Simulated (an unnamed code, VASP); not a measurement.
## One calculation of RbTlSe, two programs

```
CELL_PARAMETERS angstrom
5.08739 0.00000 0.00000
0.00000 5.08739 0.00000
0.00000 0.00000 8.61952
ATOMIC_POSITIONS crystal
Rb 0.50000 0.00000 0.85120
Rb 0.00000 0.50000 0.14880
Tl 0.00000 0.00000 0.50000
Tl 0.50000 0.50000 0.50000
Se 0.50000 0.00000 0.25702
Se 0.00000 0.50000 0.74298
```

Alike in both runs: task relaxation of cell and atoms; functional PBE; k mesh 6 × 6 × 4; occupations gaussian, width 0.02 eV; no spin polarisation.

```csv
,VASP,unnamed code
version,VASP 6.6.1,unnamed code
potentials or method,"VASP PAW PBE potentials, release 64 (Rb_sv, Tl_d, Se)","scalar-relativistic, plane waves, PAW"
plane-wave cutoff (eV),600,420
valence electrons in the cell,56,76
```

```tsv
	VASP	unnamed code	unnamed code less VASP
gap on the k mesh at the Fermi level, each at its own relaxed structure (eV)	0.99	0.98	-0.001
relaxed volume (Å³/atom)	37.18	37.18	0.000
relaxed length of the cell vector where the two differ most in proportion (Å)	8.620	8.620	0.0000
```

VASP's potentials hold 56 valence electrons a cell and the unnamed code's 76, so a difference there can come from the potentials and not from the codes.

Neither program's run includes spin-orbit coupling. Noted on VASP's run: the relaxation stopped at its first step, so nothing moved.

How long it took:

- unnamed code: 45 s of wall time on 1 thread of an Intel Xeon Platinum 8375C (Ice Lake), started by `dft run input.yaml --threads 1 --pin off --max-ram 2560MiB --backend cpu --events-out ev --progress --plain --runs-dir out`.

Each run was timed once on a shared host, so it is rough. The unnamed code's time covers its whole relaxation, of 2 steps. The unnamed code was a development build. These times show the scale of the cost.
